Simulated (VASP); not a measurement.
# SrC2 (I4/mmm) in VASP: notebook, part 3 of 3

VASP 6.6.1.

### Step 5. Single point, LDA

This run uses another cell than the first one, of 19.09 Å³/atom.

INCAR reads:

```
  ALGO = Normal
  EDIFF = 1E-6
  ENCUT = 520
  GGA = CA
  ISIF = 2
  ISMEAR = -1
  LASPH = True
  LCHARG = False
  LREAL = False
  LWAVE = False
  NBANDS = 16
  NELM = 80
  PREC = Accurate
  SIGMA = 0.05
```

KPOINTS reads:

```
k-points
0
Gamma
  12 12 12
```

POSCAR reads:

```
SrC2
1.0
   -2.0548085597      2.0548085597      3.3907142034
    2.0548085597     -2.0548085597      3.3907142034
    2.0548085597      2.0548085597     -3.3907142034
Sr C
1 2
Direct
    0.0000000000      0.0000000000      0.0000000000
    0.4074913064      0.4074913064      0.0000000000
    0.5925086936      0.5925086936      0.0000000000
```

The run is started by

```
$ cat potpaw_LDA.64/Sr_sv/POTCAR potpaw_LDA.64/C/POTCAR > POTCAR
$ mpirun -np 1 vasp_std > vasp.out
```

Run time: 1.8 min. Hardware: 1 thread of Intel Xeon Platinum 8488C (Sapphire Rapids), shared host; peak memory 0.28 GiB.

It converged, with:

- Free energy: -21.7366 eV
- Pressure: -3.2 GPa
- Largest force: 0.084 eV/Å
- Band gap on the k mesh: 1.52 eV (least direct gap 2.32 eV)

Forces in eV/Å, atoms in the order of the input:
```
Sr   0.000  0.000  0.000
C    0.000  0.000 -0.084
C    0.000  0.000  0.084
```

Stress tensor (GPa, compression positive):
```
-3.34  0.00  0.00
 0.00 -3.34  0.00
 0.00  0.00 -2.97
```

Levels at points of the mesh, in eV from the valence-band top:
```
           k point  band 5  band 6  band 7  band 8  band 9  band 10  band 11  band 12  band 13  band 14
(0.00, 0.00, 0.00)  -12.26   -2.20   -2.15   -0.87   -0.87     3.42     3.42     4.45     5.21     6.61
(0.50, 0.00, 0.00)  -11.71   -3.66   -2.14   -1.67   -0.32     4.81     5.89     6.30     6.90     7.14
(0.50, 0.50, 0.00)  -12.09   -2.60   -1.91   -1.19   -0.81     1.52     6.01     7.29     8.38     8.66
(0.50, 0.50, 0.50)  -12.11   -3.51   -1.24   -1.24   -0.03     3.19     5.78     6.89     6.89     7.26
```

Caveat: the cell stands under tension. A k mesh can miss the band edges.

### Step 6. Single point, LDA (19.09 Å³/atom)

This run uses another cell than the first one, of 19.09 Å³/atom.

INCAR reads:

```
  PREC = Accurate
  ENCUT = 520
  EDIFF = 1E-6
  ISMEAR = -1
  SIGMA = 0.05
  LREAL = F
  LASPH = T
  NELM = 80
  ALGO = Normal
  ISIF = 2
  LWAVE = F
  LCHARG = F
  NBANDS = 16
```

KPOINTS reads:

```
Automatic mesh
0
Gamma
  12 12 12
```

POSCAR is that of step 5.

Potentials or basis: VASP PAW LDA potentials, release 64 (Sr_sv, C).

The run is started by

```
$ cat potpaw_LDA.64/Sr_sv/POTCAR potpaw_LDA.64/C/POTCAR > POTCAR
$ mpirun -np 1 vasp_std > vasp.out
```

OUTCAR:

```text
PREC = Accurate
   ENCUT = 520
   EDIFF = 1E-6
   ISMEAR = -1
   LREAL = F
   LASPH = T
   NELM = 80
   ISIF = 2

 ion  position               nearest neighbor table
   1  0.000  0.000  0.000-   2 2.76   3 2.76   3 2.97   2 2.97   3 2.97   3 2.97   3 2.97   2 2.97
                             2 2.97   2 2.97
   2  0.407  0.407  0.000-   3 1.25   1 2.76   1 2.97   1 2.97   1 2.97   1 2.97
   3  0.593  0.593  0.000-   2 1.25   1 2.76   1 2.97   1 2.97   1 2.97   1 2.97

  LATTYP: Found a body centered tetragonal cell.
 ALAT       =     4.1096171194
 C/A-ratio  =     1.6501363046

  Lattice vectors:

 A1 = (  -2.0548085597,   2.0548085597,   3.3907142034)
 A2 = (   2.0548085597,  -2.0548085597,   3.3907142034)
 A3 = (   2.0548085597,   2.0548085597,  -3.3907142034)

Analysis of symmetry for initial positions (statically):
=====================================================================
 Subroutine PRICEL returns:
 Original cell was already a primitive cell.

 Routine SETGRP: Setting up the symmetry group for a
 body centered tetragonal supercell.

 Subroutine GETGRP returns: Found 16 space group operations
 (whereof 16 operations were pure point group operations)
 out of a pool of 16 trial point group operations.

The static configuration has the point symmetry D_4h.

Analysis of symmetry for dynamics (positions and initial velocities):
=====================================================================
 Subroutine PRICEL returns:
 Original cell was already a primitive cell.

 Routine SETGRP: Setting up the symmetry group for a
 body centered tetragonal supercell.

 Subroutine GETGRP returns: Found 16 space group operations
 (whereof 16 operations were pure point group operations)
 out of a pool of 16 trial point group operations.

The dynamic configuration has the point symmetry D_4h.

 Subroutine INISYM returns: Found 16 space group operations
 (whereof 16 operations are pure point group operations),
 and found     1 'primitive' translations

----------------------------------------------------------------------------------------

                                     Primitive cell

  volume of cell :      57.2656

  direct lattice vectors                    reciprocal lattice vectors
    -2.054808560  2.054808560  3.390714203     0.000000000  0.243331671  0.147461558
     2.054808560 -2.054808560  3.390714203     0.243331671  0.000000000  0.147461558
     2.054808560  2.054808560 -3.390714203     0.243331671  0.243331671  0.000000000

  length of vectors
     4.465581624  4.465581624  4.465581624     0.284526296  0.284526296  0.344122949

  position of ions in fractional coordinates (direct lattice)
     0.000000000  0.000000000  0.000000000
     0.407491306  0.407491306  0.000000000
     0.592508694  0.592508694  0.000000000

  ion indices of the primitive-cell ions
   primitive index   ion index
                 1           1
                 2           2
                 3           3

----------------------------------------------------------------------------------------

 KPOINTS: Automatic mesh

Automatic generation of k-mesh.
 Grid dimensions read from file:
 generate k-points for:   12   12   12

 Generating k-lattice:

  Cartesian coordinates                     Fractional coordinates (reciprocal lattice)
     0.000000000  0.020277639  0.012288463     0.083333333  0.000000000  0.000000000
     0.020277639  0.000000000  0.012288463     0.000000000  0.083333333  0.000000000
     0.020277639  0.020277639  0.000000000     0.000000000  0.000000000  0.083333333

  Length of vectors
     0.023710525  0.023710525  0.028676912

  Shift w.r.t. Gamma in fractional coordinates (k-lattice)
     0.000000000  0.000000000  0.000000000

 Subroutine IBZKPT returns following result:
 ===========================================

 Found    163 irreducible k-points:

 Following reciprocal coordinates:
            Coordinates               Weight
  0.000000  0.000000  0.000000      1.000000
  0.083333 -0.000000  0.000000      8.000000
  0.166667 -0.000000  0.000000      8.000000
  0.250000  0.000000  0.000000      8.000000
  0.333333 -0.000000  0.000000      8.000000
  0.416667 -0.000000  0.000000      8.000000
[... 16 lines left out ...]
  0.500000  0.166667  0.000000     16.000000
 -0.416667  0.166667  0.000000     16.000000
 [... further k-points ...]
   k-points           NKPTS =    163   k-points in BZ     NKDIM =    163   number of bands    NBANDS=     16
   number of dos      NEDOS =    301   number of ions     NIONS =      3
   total plane-waves  NPLWV =  46656
   dimension x,y,z NGX =    36 NGY =   36 NGZ =   36
   dimension x,y,z NGXF=    72 NGYF=   72 NGZF=   72
   ions per type =               1   2
   NGX,Y,Z   is equivalent  to a cutoff of  13.40, 13.40, 13.40 a.u.
   NGXF,Y,Z  is equivalent  to a cutoff of  26.80, 26.80, 26.80 a.u.
 SYSTEM =  unknown system
   PREC   = accura    normal or accurate (medium, high low for compatibility)
   ISTART =      0    job   : 0-new  1-cont  2-samecut
   ICHARG =      2    charge: 1-file 2-atom 10-const
   ISPIN  =      1    spin polarized calculation?
   LNONCOLLINEAR =      F non collinear calculations
   LSORBIT =      F    spin-orbit coupling
   LASPH  =      T    aspherical Exc in radial PAW
   ENCUT  =  520.0 eV  38.22 Ry    6.18 a.u.   8.30  8.30  8.30*2*pi/ulx,y,z
   NELM   =     80;   NELMIN=  2; NELMDL= -5     # of ELM steps
   EDIFF  = 0.1E-05   stopping-criterion for ELM
   LREAL  =      F    real-space projection
[... 7 lines left out ...]
   TEBEG  =    0.0;   TEEND  =   0.0 temperature during run
   PSTRESS=    0.0 pullay stress
   NELECT =      18.0000    total number of electrons
   NUPDOWN=      -1.0000    fix difference up-down
   EMIN   =  10.00;   EMAX   =-10.00  energy-range for DOS
   EFERMI =   0.00;   METHOD = LEGACY
   ISMEAR =    -1;   SIGMA  =   0.05  broadening in eV -4-tet -1-fermi 0-gaus
   EFERMI_NEDOS =   21; number of points for ismear=-14 and -15
   IALGO  =     38    algorithm
   IMIX   =      4    mixing-type and parameters
     AMIX     =   0.40;   BMIX     =  1.00
     AMIX_MAG =   1.60;   BMIX_MAG =  1.00
  volume/ion in A,a.u.               =      19.09       128.82
  Fermi-wavevector in a.u.,A,eV,Ry     =   1.113100  2.103455 16.857518  1.238993
  Thomas-Fermi vector in A             =   2.249682
   LORBIT       =      0    0 simple, 1 ext, 2 COOP (PROOUT), +10 PAW based schemes
   GGA     = CA    functional components
   LHFCALC =     F    Hartree Fock is set to
   AEXX    =    0.0000 exact exchange contribution
   IVDW    =     0    specifies the selected vdW correction
   LEPSILON=     F    determine dielectric tensor
   LRPA    =     F    only Hartree local field effects (RPA)
 non-spin polarized calculation
  energy-cutoff  :      520.00
  volume of cell :       57.27
 maximum number of plane-waves:      1565
 NGX is ok and might be reduce to    36

 number of electron      18.0000000 magnetization

 Free energy of the ion-electron system (eV)
  ---------------------------------------------------
  ext. energy  EPLUGINS =         0.00000000
  ---------------------------------------------------
  free energy    TOTEN  =       -21.73657852 eV

  energy without entropy =      -21.73657852  energy(sigma->0) =      -21.73657852

 E-fermi :   1.2991     XC(G=0):  -9.3514

 val. band max:        0.4702947440   @ k =  -0.4167  -0.4167   0.4167
 cond. band min:       1.9882692416   @ k =   0.5000   0.5000   0.0000
 fundamental gap:      1.5179744976
 Fermi energy:         1.2991005944

 k-point     1 :       0.0000    0.0000    0.0000
  band No.  band energies     occupation
      1     -32.5354      2.00000
      2     -14.6245      2.00000
      3     -14.6245      2.00000
      4     -14.5144      2.00000
      5     -11.7866      2.00000
      6      -1.7292      2.00000
[... 8 lines left out ...]
     15       9.9527      0.00000
     16      10.3378      0.00000
[... 419 lines left out ...]
 k-point    24 :      -0.4167    0.1667    0.0000
  band No.  band energies     occupation
      1     -32.5183      2.00000
      2     -14.9536      2.00000
      3     -14.6652      2.00000
      4     -14.5707      2.00000
      5     -11.3674      2.00000
      6      -2.7641      2.00000
[... 8 lines left out ...]
     15       9.5179      0.00000
     16       9.7436      0.00000

 [... further k-points ...]

------------------------ aborting loop because EDIFF is reached ----------------------------------------

  FORCE on cell =-STRESS in cart. coord.  units (eV):
  Direction    XX          YY          ZZ          XY          YZ          ZX
  --------------------------------------------------------------------------------------
  -------------------------------------------------------------------------------------
  Total       -1.1941284     -1.1941284     -1.0622162      0.0000000     -0.0000000      0.0000000
  in kB      -33.4093243    -33.4093243    -29.7186864      0.0000000     -0.0000000      0.0000000
  external PRESSURE =     -32.1791117 kB  Pullay stress =       0.0000000 kB

 VOLUME and BASIS-vectors are now :
 -----------------------------------------------------------------------------
  energy-cutoff  :      520.00
  volume of cell :       57.27
      direct lattice vectors                 reciprocal lattice vectors
    -2.054808560  2.054808560  3.390714203     0.000000000  0.243331671  0.147461558
     2.054808560 -2.054808560  3.390714203     0.243331671  0.000000000  0.147461558
     2.054808560  2.054808560 -3.390714203     0.243331671  0.243331671  0.000000000

 POSITION                                       TOTAL-FORCE (eV/Angst)
 -----------------------------------------------------------------------------------
      0.00000      0.00000      0.00000        -0.000000     -0.000000     -0.000000
      0.00000      0.00000      2.76337        -0.000000     -0.000000     -0.083839
      0.00000      0.00000      4.01806         0.000000      0.000000      0.083839
 -----------------------------------------------------------------------------------
    total drift:                               -0.000000     -0.000000      0.000000

  FREE ENERGIE OF THE ION-ELECTRON SYSTEM (eV)
  ---------------------------------------------------
  free  energy   TOTEN  =       -21.7365785245 eV

  energy  without entropy=      -21.7365785178  energy(sigma->0) =      -21.73657852
```

OSZICAR:

```text
N       E                     dE             d eps       ncg     rms          rms(c)
DAV:   1     0.629896882106E+02    0.62990E+02   -0.88527E+03  5224   0.103E+03
DAV:   2    -0.209185002169E+02   -0.83908E+02   -0.79787E+02  7016   0.204E+02
DAV:   3    -0.248715168066E+02   -0.39530E+01   -0.39413E+01  7576   0.403E+01
DAV:   4    -0.249830293885E+02   -0.11151E+00   -0.11149E+00  7360   0.604E+00
DAV:   5    -0.249843067606E+02   -0.12774E-02   -0.12773E-02  7272   0.606E-01    0.143E+01
DAV:   6    -0.219635371964E+02    0.30208E+01   -0.56931E+00  6296   0.131E+01    0.117E+01
DAV:   7    -0.217465742158E+02    0.21696E+00   -0.16251E+00  7080   0.703E+00    0.750E+00
DAV:   8    -0.217558721843E+02   -0.92980E-02   -0.31502E-01  6352   0.301E+00    0.160E+00
DAV:   9    -0.217362721537E+02    0.19600E-01   -0.86300E-02  6424   0.144E+00    0.513E-01
DAV:  10    -0.217367597119E+02   -0.48756E-03   -0.47029E-03  6880   0.367E-01    0.220E-01
DAV:  11    -0.217365721565E+02    0.18756E-03   -0.77199E-04  6776   0.164E-01    0.902E-02
DAV:  12    -0.217365778669E+02   -0.57104E-05   -0.65881E-05  6352   0.546E-02    0.270E-02
DAV:  13    -0.217365785245E+02   -0.65761E-06   -0.76528E-06  7528   0.146E-02
   1 F= -.21736579E+02 E0= -.21736579E+02  d E =-.667400E-08
```

It took 1.8 min on 1 thread of Intel Xeon Platinum 8488C (Sapphire Rapids), shared host; peak memory 0.28 GiB.

What came out:

```
Free energy            : -21.7366 eV
Pressure               : -3.2 GPa
Largest force          : 0.084 eV/Å
Band gap on the k mesh : 1.52 eV (least direct gap 2.32 eV)
```

Forces in eV/Å, atoms in the order of the input:
```
Sr   0.000  0.000  0.000
C    0.000  0.000 -0.084
C    0.000  0.000  0.084
```

Caveat: the cell stands under tension.

### Step 7. Summary

| cell | gap on the mesh (eV) | pressure (GPa) | largest force (eV/Å) |
| --- | --- | --- | --- |
| a = 4.019 Å, angles 127.0, 127.0, 78.2°, 3 atoms, atomic positions A | none | 31.3 | 0.10 |
| a = 4.261 Å, angles 126.2, 126.2, 79.6°, 3 atoms, atomic positions B | 0.90 | 6.8 | 0.10 |
| a = 4.466 Å, angles 125.2, 125.2, 81.2°, 3 atoms, atomic positions C | 1.52 | -3.2 | 0.08 |

Alike in all rows: task single point; level LDA; potentials or basis VASP PAW LDA potentials, release 64 (Sr_sv, C); no spin polarisation; k mesh 12 × 12 × 12; cutoff (eV) 520; smearing fermi-dirac 0.05 eV.

Caveats: the cell stands under pressure (at least some runs); the cell stands under tension (at least some runs).

Absolute energies hang on the potentials; compare differences alone.

The gap in the log of VASP goes by the Fermi energy; the results here count the filled bands.